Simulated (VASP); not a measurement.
Write the native input for VASP 6.6.1 that does the following.

- Task: relaxation of cell and atoms
- Functional: PBE
- Potentials or basis: VASP PAW PBE potentials, release 64 (Zr_sv, S)
- Cutoff: 500 eV
- k mesh: 8 × 8 × 6
- Occupations: methfessel-paxton, width 0.1 eV
- Spin: no spin polarisation
- Target pressure: 10 GPa
- Dipole correction: no
- Further INCAR settings: ALGO = Normal; EDIFF = 1e-07; IBRION = 2; EDIFFG = -0.01; NSW = 80; ISIF = 3

The structure of ZrS lies in POSCAR:

```
ZrS
1.0
    2.9900000000      0.0000000000      0.0000000000
    0.0000000000      2.9900000000      0.0000000000
    0.0000000000      0.0000000000      4.0365000000
Zr S
1 1
Direct
    0.0000000000      0.0000000000      0.0000000000
    0.5000000000      0.5000000000      0.5000000000
```

One way to write it, as run:

INCAR

```
PREC = Accurate
ENCUT = 500
EDIFF = 1E-7
ISMEAR = 1
SIGMA = 0.1
LREAL = False
LASPH = True
NELM = 120
ALGO = Normal
ISIF = 3
LWAVE = False
LCHARG = False
GGA = PE
IBRION = 2
NSW = 80
EDIFFG = -0.01
PSTRESS = 100.0
GGA_COMPAT = False
NELMIN = 4
```

KPOINTS

```
Automatic mesh
0
Gamma
  8 8 6
```

Potentials or basis: VASP PAW PBE potentials, release 64 (Zr_sv, S).

Command:

```sh
$ cat potpaw_PBE.64/Zr_sv/POTCAR potpaw_PBE.64/S/POTCAR > POTCAR
$ mpirun -np 1 vasp_std > vasp.out
```

Results of the run:

```yaml
Relaxed_volume: 15.75 Å³/atom
Relaxed_cell: a = 3.161 Å, b = 3.161 Å, c = 3.152 Å, α = 90.00°, β = 90.00°, γ = 90.00°
Space_group_after_relaxing_to_0.05_Å: Pm-3m (No. 221)
Energy_change_on_relaxing_the_enthalpy_is_what_falls: -625.0 meV/atom
Ionic_steps: 11
Pressure_after_relaxing: 10.1 GPa
Band_gap_on_the_k_mesh: zero (band 9 reaches 15.88 eV, above the bottom of band 10 at 9.47 eV)
```

Caveat: the cell is relaxed towards a set pressure, so the enthalpy falls and the energy may rise.

Run time: 5.6 min on 1 thread of AMD EPYC 7R43 64-Core Processor (Zen 3), on a shared host, peak memory 0.14 GiB.
